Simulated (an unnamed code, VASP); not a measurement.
One calculation of WSe, two programs

File INCAR:

```
SYSTEM = WSe
PREC     = Accurate       ! precision mode
ENCUT    = 500            ! plane-wave cutoff, eV
EDIFF    = 1E-6           ! SCF threshold, eV
ISMEAR   = 0              ! smearing method
SIGMA    = 0.1            ! smearing width, eV
LREAL    = .FALSE.        ! projectors in reciprocal space
LASPH    = .TRUE.         ! aspherical terms in the spheres
NELM     = 300            ! most SCF steps
ALGO     = All            ! electronic algorithm
ISIF     = 2              ! what is computed and relaxed
LWAVE    = .FALSE.        ! write WAVECAR
LCHARG   = .FALSE.        ! write CHGCAR
LMAXMIX  = 4              ! l up to which the mixer works
LDAU     = .TRUE.         ! DFT+U
LDAUTYPE = 2            
LDAUL    = 2 -1           ! shell
LDAUU    = 6.2 0          ! U, eV
LDAUJ    = 0 0          
LDAUPRINT= 1            
GGA      = PE             ! functional
NBANDS   = 17             ! bands
GGA_COMPAT= .FALSE.      
ISEARCH  = 1            
KPAR     = 4
```

Contents of KPOINTS:

```
Automatic mesh
0
G
  12 12 12
  0 0 0
```

Contents of POSCAR:

```
WSe
1.0
    0.0000000000      2.8710028295      2.8710028295
    2.8710028295      0.0000000000      2.8710028295
    2.8710028295      2.8710028295      0.0000000000
W Se
1 1
Direct
    0.0000000000      0.0000000000      0.0000000000
    0.5000000000      0.5000000000      0.5000000000
```

Input for the unnamed code:

```yaml
crystal:
  lattice:
    - [0.0, 2.8710028271, 2.8710028271]
    - [2.8710028271, 0.0, 2.8710028271]
    - [2.8710028271, 2.8710028271, 0.0]
  atoms:
    - { symbol: W, position: [0.0, 0.0, 0.0] }
    - { symbol: Se, position: [0.5, 0.5, 0.5] }
basis:
  ecutwfc: 420
kpoints:
  mp_grid: { grid: [12, 12, 12] }
hamiltonian:
  xc: pbe
  hubbard: { sites: [{ species: W, l: d, u_eff: 6.2 }] }
scf:
  occupations: { method: gaussian, width: 0.1 }
output:
  forces: true
  stress: true
  eigenvalues: true
```

Alike in both runs: task single point; functional PBE; k mesh 12 × 12 × 12; occupations gaussian, width 0.1 eV; no spin polarisation; Hubbard terms W d U = 6.2 eV.

|  | VASP | unnamed code |
| --- | --- | --- |
| version | VASP 6.6.1 | unnamed code |
| potentials or method | VASP PAW PBE potentials, release 64 (W_sv, Se) | scalar-relativistic, plane waves, PAW |
| plane-wave cutoff (eV) | 500 | 420 |
| valence electrons in the cell | 20 | 30 |

The unnamed code gave:

```
gap on the k mesh at the Fermi level (eV) : none
pressure (GPa)                            : -14.3
```

**Question.** Which values does VASP return?

**Answer.** gap on the k mesh at the Fermi level (eV): none; pressure (GPa): -15.2.

The programs project onto different local orbitals, so the same U acts differently, and such runs can settle in different states. A gap of «none» marks a metal or a gap that the smearing closes. VASP's potentials hold 20 valence electrons a cell and the unnamed code's 30, so a difference there can come from the potentials and not from the codes. The unnamed code's warnings: filled band counts differ across k points.

Spin-orbit coupling is off throughout.

Cost of the runs:

- unnamed code: 16 s of wall time on 1 thread of an Intel Xeon at 2.5 GHz (Skylake/Cascade Lake), started by `dft run input.yaml --threads 1 --pin off --max-ram 2560MiB --backend cpu --events-out ev --progress --plain --runs-dir out`.

Each time is that of a single run on a shared host, so it is rough. A run may also have computed things that aren't shown. The unnamed code was a development build.
